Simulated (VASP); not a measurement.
# DyBe in VASP: further runs

DyBe is run at these levels: PBE; tasks: relaxation of shape and atoms at fixed volume, relaxation of cell and atoms.

Program: VASP 6.6.1. These are calculated values, not measurements. Logs are shortened: lines on timing, memory, paths and dates and some standing lists are left out, and cuts for length are marked.

### 1 The cell of the first run

The typed cell holds 4 atoms: a = 4.672 Å, b = 4.672 Å, c = 3.991 Å, α = 90.00°, β = 90.00°, γ = 120.05°.

### 2 Relaxation of shape and atoms at fixed volume, PBE (18.85 Å³/atom)

Input file INCAR:

```
SYSTEM = DyBe
ALGO = Normal ; EDIFF = 1E-7
EDIFFG = -0.01 ; ENCUT = 600
GGA = PE ; GGA_COMPAT = .False.
IBRION = 2 ; ISIF = 4
ISMEAR = 0 ; LASPH = .True.
LCHARG = .False. ; LMAXMIX = 6
LREAL = .False. ; LWAVE = .False.
NELM = 200 ; NELMIN = 4
NSW = 50 ; PREC = Accurate
SIGMA = 0.1
```

Input file KPOINTS:

```
k-points
0
Gamma
  10 10 10
  0 0 0
```

Input file POSCAR:

```
DyBe
1.0
    2.3339938694     -4.0467566246      0.0000000000
    2.3339938694      4.0467566246      0.0000000000
    0.0000000000      0.0000000000      3.9914098419
Dy Be
2 2
Direct
    0.1665483723      0.8334516277      0.7500000000
    0.8334516277      0.1665483723      0.2500000000
    0.4996975833      0.5003024167      0.7500000000
    0.5003024167      0.4996975833      0.2500000000
```

Potentials or basis: VASP PAW PBE potentials, release 64 (Dy_3, Be), 4f in core.

Run with:

```console
> cat potpaw_PBE.64/Dy_3/POTCAR potpaw_PBE.64/Be/POTCAR > POTCAR
> mpirun -np 1 vasp_std > vasp.out
```

OUTCAR:

```text
SYSTEM = DyBe
   EDIFF = 1E-7
   EDIFFG = -0.01
   ENCUT = 600
   GGA = PE
   IBRION = 2
   ISIF = 4
   ISMEAR = 0
   LASPH = .True.
   LREAL = .False.
   NELM = 200
   NELMIN = 4
   NSW = 50
   PREC = Accurate

 ion  position               nearest neighbor table
   1  0.167  0.833  0.750-   3 2.70   3 2.70   3 2.70   2 3.35   2 3.35   2 3.35   2 3.35   2 3.35
                             2 3.35
   2  0.833  0.167  0.250-   4 2.70   4 2.70   4 2.70   1 3.35   1 3.35   1 3.35   1 3.35   1 3.35
                             1 3.35
   3  0.500  0.500  0.750-   4 2.00   4 2.00   1 2.70   1 2.70   1 2.70
   4  0.500  0.500  0.250-   3 2.00   3 2.00   2 2.70   2 2.70   2 2.70

  LATTYP: Found a base centered orthorhombic cell.
 ALAT       =     4.6679877388
 B/A-ratio  =     1.7338334422
 C/A-ratio  =     0.8550600527

  Lattice vectors:

 A1 = (   2.3339938694,  -4.0467566246,   0.0000000000)
 A2 = (   2.3339938694,   4.0467566246,   0.0000000000)
 A3 = (   0.0000000000,   0.0000000000,   3.9914098419)

Analysis of symmetry for initial positions (statically):
=====================================================================
 Subroutine PRICEL returns:
 Original cell was already a primitive cell.

 Routine SETGRP: Setting up the symmetry group for a
 base centered orthorhombic supercell.

 Subroutine GETGRP returns: Found  8 space group operations
 (whereof  4 operations were pure point group operations)
 out of a pool of  8 trial point group operations.

The static configuration has the point symmetry C_2h.
 The point group associated with its full space group is D_2h.

Analysis of symmetry for dynamics (positions and initial velocities):
=====================================================================
 Subroutine PRICEL returns:
 Original cell was already a primitive cell.

 Routine SETGRP: Setting up the symmetry group for a
 base centered orthorhombic supercell.

 Subroutine GETGRP returns: Found  8 space group operations
 (whereof  4 operations were pure point group operations)
 out of a pool of  8 trial point group operations.

The dynamic configuration has the point symmetry C_2h.
 The point group associated with its full space group is D_2h.

 Subroutine INISYM returns: Found  8 space group operations
 (whereof  4 operations are pure point group operations),
 and found     1 'primitive' translations

----------------------------------------------------------------------------------------

                                     Primitive cell

  volume of cell :      75.3986

  direct lattice vectors                    reciprocal lattice vectors
     2.333993869 -4.046756625  0.000000000     0.214225070 -0.123555738  0.000000000
     2.333993869  4.046756625  0.000000000     0.214225070  0.123555738  0.000000000
     0.000000000  0.000000000  3.991409842     0.000000000  0.000000000  0.250538040

  length of vectors
     4.671591438  4.671591438  3.991409842     0.247302246  0.247302246  0.250538040

  position of ions in fractional coordinates (direct lattice)
     0.166548372  0.833451628  0.750000000
     0.833451628  0.166548372  0.250000000
     0.499697583  0.500302417  0.750000000
     0.500302417  0.499697583  0.250000000

  ion indices of the primitive-cell ions
   primitive index   ion index
                 1           1
                 2           2
                 3           3
                 4           4

----------------------------------------------------------------------------------------

 KPOINTS: k-points

Automatic generation of k-mesh.
 Grid dimensions read from file:
 generate k-points for:   10   10   10

 Generating k-lattice:

  Cartesian coordinates                     Fractional coordinates (reciprocal lattice)
     0.021422507 -0.012355574  0.000000000     0.100000000  0.000000000  0.000000000
     0.021422507  0.012355574  0.000000000     0.000000000  0.100000000  0.000000000
     0.000000000  0.000000000  0.025053804     0.000000000  0.000000000  0.100000000

  Length of vectors
     0.024730225  0.024730225  0.025053804

  Shift w.r.t. Gamma in fractional coordinates (k-lattice)
     0.000000000  0.000000000  0.000000000

 Subroutine IBZKPT returns following result:
 ===========================================

 Found    186 irreducible k-points:

 Following reciprocal coordinates:
            Coordinates               Weight
  0.000000  0.000000  0.000000      1.000000
  0.100000 -0.000000  0.000000      4.000000
  0.200000 -0.000000  0.000000      4.000000
  0.300000  0.000000  0.000000      4.000000
  0.400000  0.000000  0.000000      4.000000
  0.500000  0.000000  0.000000      2.000000
[... 16 lines left out ...]
  0.300000  0.300000  0.000000      2.000000
  0.400000  0.300000  0.000000      4.000000
 [... further k-points ...]
   k-points           NKPTS =    186   k-points in BZ     NKDIM =    186   number of bands    NBANDS=     15
   number of dos      NEDOS =    301   number of ions     NIONS =      4
   total plane-waves  NPLWV =  51200
   dimension x,y,z NGX =    40 NGY =   40 NGZ =   32
   dimension x,y,z NGXF=    80 NGYF=   80 NGZF=   64
   ions per type =               2   2
   NGX,Y,Z   is equivalent  to a cutoff of  14.23, 14.23, 13.33 a.u.
   NGXF,Y,Z  is equivalent  to a cutoff of  28.47, 28.47, 26.66 a.u.
 SYSTEM =  DyBe
   PREC   = accura    normal or accurate (medium, high low for compatibility)
   ISTART =      0    job   : 0-new  1-cont  2-samecut
   ICHARG =      2    charge: 1-file 2-atom 10-const
   ISPIN  =      1    spin polarized calculation?
   LNONCOLLINEAR =      F non collinear calculations
   LSORBIT =      F    spin-orbit coupling
   LASPH  =      T    aspherical Exc in radial PAW
   ENCUT  =  600.0 eV  44.10 Ry    6.64 a.u.   9.33  9.33  7.97*2*pi/ulx,y,z
   NELM   =    200;   NELMIN=  4; NELMDL= -5     # of ELM steps
   EDIFF  = 0.1E-06   stopping-criterion for ELM
   LREAL  =      F    real-space projection
   EDIFFG = -.1E-01   stopping-criterion for IOM
   NSW    =     50    number of steps for IOM
   IBRION =      2    ionic relax: 0-MD 1-quasi-New 2-CG
   NFREE  =      1    steps in history (QN), initial steepest desc. (CG)
   ISIF   =      4    stress and relaxation
   ISYM   =      2    0-nonsym 1-usesym 2-fastsym
   POTIM  = 0.5000    time-step for ionic-motion
   TEBEG  =    0.0;   TEEND  =   0.0 temperature during run
   PSTRESS=    0.0 pullay stress
   NELECT =      22.0000    total number of electrons
   NUPDOWN=      -1.0000    fix difference up-down
   EMIN   =  10.00;   EMAX   =-10.00  energy-range for DOS
   EFERMI =   0.00;   METHOD = LEGACY
   ISMEAR =     0;   SIGMA  =   0.10  broadening in eV -4-tet -1-fermi 0-gaus
   EFERMI_NEDOS =   21; number of points for ismear=-14 and -15
   IALGO  =     38    algorithm
   IMIX   =      4    mixing-type and parameters
     AMIX     =   0.40;   BMIX     =  1.00
     AMIX_MAG =   1.60;   BMIX_MAG =  1.00
  volume/ion in A,a.u.               =      18.85       127.20
  Fermi-wavevector in a.u.,A,eV,Ry     =   1.085829  2.051919 16.041598  1.179024
  Thomas-Fermi vector in A             =   2.221951
   LORBIT       =      0    0 simple, 1 ext, 2 COOP (PROOUT), +10 PAW based schemes
   GGA     = PE    functional components
   LHFCALC =     F    Hartree Fock is set to
   AEXX    =    0.0000 exact exchange contribution
   IVDW    =     0    specifies the selected vdW correction
   LEPSILON=     F    determine dielectric tensor
   LRPA    =     F    only Hartree local field effects (RPA)
 conjugate gradient relaxation of ions
 non-spin polarized calculation
 Gauss-broadening in eV      SIGMA  =   0.10
  energy-cutoff  :      600.00
  volume of cell :       75.40
 maximum number of plane-waves:      2548
 NGX is ok and might be reduce to    40
   NGX = 19   NGY = 19   NGZ = 15

 number of electron      22.0000000 magnetization

 Free energy of the ion-electron system (eV)
  ---------------------------------------------------
  ext. energy  EPLUGINS =         0.00000000
  ---------------------------------------------------
  free energy    TOTEN  =       -16.53619710 eV

  energy without entropy =      -16.52882356  energy(sigma->0) =      -16.53251033

 E-fermi :   3.6891     XC(G=0): -10.2369

 val. band max:        3.6707269872   @ k =  -0.1000   0.1000   0.2000
 cond. band min:       3.6998335740   @ k =   0.0000   0.0000   0.1000
 fundamental gap:      0.0291065868
 Fermi energy:         3.6891259213

 k-point     1 :       0.0000    0.0000    0.0000
  band No.  band energies     occupation
      1     -19.4422      2.00000
      2     -19.4403      2.00000
      3     -19.4084      2.00000
      4     -19.0188      2.00000
      5     -19.0185      2.00000
      6     -18.9148      2.00000
      7      -2.8373      2.00000
      8       1.9339      2.00000
      9       1.9405      2.00000
     10       2.2337      2.00000
     11       3.5188      1.98398
     12       5.1154      0.00000
     13       5.4008      0.00000
     14       5.4079      0.00000
     15       5.7103      0.00000

 k-point     2 :       0.1000   -0.0000    0.0000
  band No.  band energies     occupation
      1     -19.4509      2.00000
      2     -19.4389      2.00000
      3     -19.3978      2.00000
      4     -19.0282      2.00000
      5     -19.0109      2.00000
      6     -18.9257      2.00000
      7      -2.7183      2.00000
      8       1.7247      2.00000
      9       2.0270      2.00000
     10       2.2852      2.00000
     11       3.4244      1.99982
     12       5.3517      0.00000
     13       5.3856      0.00000
     14       5.4773      0.00000
     15       5.5981      0.00000
[... 365 lines left out ...]
      3     -19.2216      2.00000
      4     -19.1946      2.00000
      5     -19.1317      2.00000
      6     -18.9271      2.00000
      7      -0.9115      2.00000
      8       0.8849      2.00000
      9       1.5998      2.00000
     10       2.2942      2.00000
     11       3.5237      1.98072
     12       4.2517      0.00000
     13       6.1537      0.00000
     14       6.3450      0.00000
     15       6.4481      0.00000

 k-point    24 :       0.4000    0.3000    0.0000
  band No.  band energies     occupation
      1     -19.5749      2.00000
      2     -19.2986      2.00000
      3     -19.2219      2.00000
      4     -19.1944      2.00000
      5     -19.1319      2.00000
      6     -18.9271      2.00000
      7      -0.9125      2.00000
      8       0.8860      2.00000
      9       1.5993      2.00000
     10       2.2945      2.00000
     11       3.5294      1.97613
     12       4.2457      0.00000
     13       6.1567      0.00000
     14       6.3345      0.00000
     15       6.4767      0.00000

 [... further k-points ...]

------------------------ aborting loop because EDIFF is reached ----------------------------------------

  FORCE on cell =-STRESS in cart. coord.  units (eV):
  Direction    XX          YY          ZZ          XY          YZ          ZX
  --------------------------------------------------------------------------------------
  -------------------------------------------------------------------------------------
  Total        1.0683484      1.0719006      1.0880103      0.0000000      0.0000000      0.0000000
  in kB       22.7018035     22.7772854     23.1196075      0.0000000      0.0000000      0.0000000
  external PRESSURE =      22.8662321 kB  Pullay stress =       0.0000000 kB

 VOLUME and BASIS-vectors are now :
 -----------------------------------------------------------------------------
  energy-cutoff  :      600.00
  volume of cell :       75.40
      direct lattice vectors                 reciprocal lattice vectors
     2.333993869 -4.046756625  0.000000000     0.214225070 -0.123555738  0.000000000
     2.333993869  4.046756625  0.000000000     0.214225070  0.123555738  0.000000000
     0.000000000  0.000000000  3.991409842     0.000000000  0.000000000  0.250538040

 POSITION                                       TOTAL-FORCE (eV/Angst)
 -----------------------------------------------------------------------------------
      2.33399      2.69880      2.99356         0.000000     -0.001954     -0.000000
      2.33399     -2.69880      0.99785         0.000000      0.001954      0.000000
      2.33399      0.00245      2.99356         0.000000     -0.001466      0.000000
      2.33399     -0.00245      0.99785         0.000000      0.001466      0.000000
 -----------------------------------------------------------------------------------
    total drift:                                0.000000      0.000000      0.000000

  FREE ENERGIE OF THE ION-ELECTRON SYSTEM (eV)
  ---------------------------------------------------
  free  energy   TOTEN  =       -16.5361970956 eV

  energy  without entropy=      -16.5288235598  energy(sigma->0) =      -16.53251033

 reached required accuracy - stopping structural energy minimisation
```

Wall time 4.3 min (1 thread of Intel Xeon Platinum 8259CL at 2.50GHz (Skylake/Cascade Lake), shared host); peak memory 0.42 GiB.

Results:

```
Free energy             : -16.5362 eV
Pressure after relaxing : 2.3 GPa
Band gap on the k mesh  : zero (bands 11 and 12 overlap by 1.72 eV)
```

Final structure:
```
Dy Be
1.0
     2.33399   -4.04676    0.00000
     2.33399    4.04676    0.00000
     0.00000    0.00000    3.99141
Dy Be
2 2
Direct
  0.16655 0.83345 0.75000
  0.83345 0.16655 0.25000
  0.49970 0.50030 0.75000
  0.50030 0.49970 0.25000
```

Levels at points of the mesh, in eV from the Fermi level:
```
           k point  band 9  band 10  band 11  band 12  band 13  band 14
(0.00, 0.00, 0.00)   -1.75    -1.46    -0.17     1.43     1.71     1.72
(0.50, 0.00, 0.00)   -1.30    -1.16    -0.46     1.21     1.55     2.07
(0.50, 0.50, 0.00)   -1.30    -1.16    -0.46     1.21     1.55     2.06
(0.00, 0.00, 0.50)   -1.17    -1.17    -1.17    -1.17     3.81     3.81
(0.50, 0.00, 0.50)   -0.83    -0.83     0.25     0.25     1.64     1.64
(0.50, 0.50, 0.50)   -0.83    -0.83     0.25     0.25     1.64     1.64
```

Caveat: spin-orbit coupling is left out, which moves the levels of the heavy elements; the 4f electrons are frozen in the core, so they carry no moment and show no levels.

(Continued in part 2 of 2.)

The gap in the log of VASP goes by the Fermi energy; the results here count the filled bands.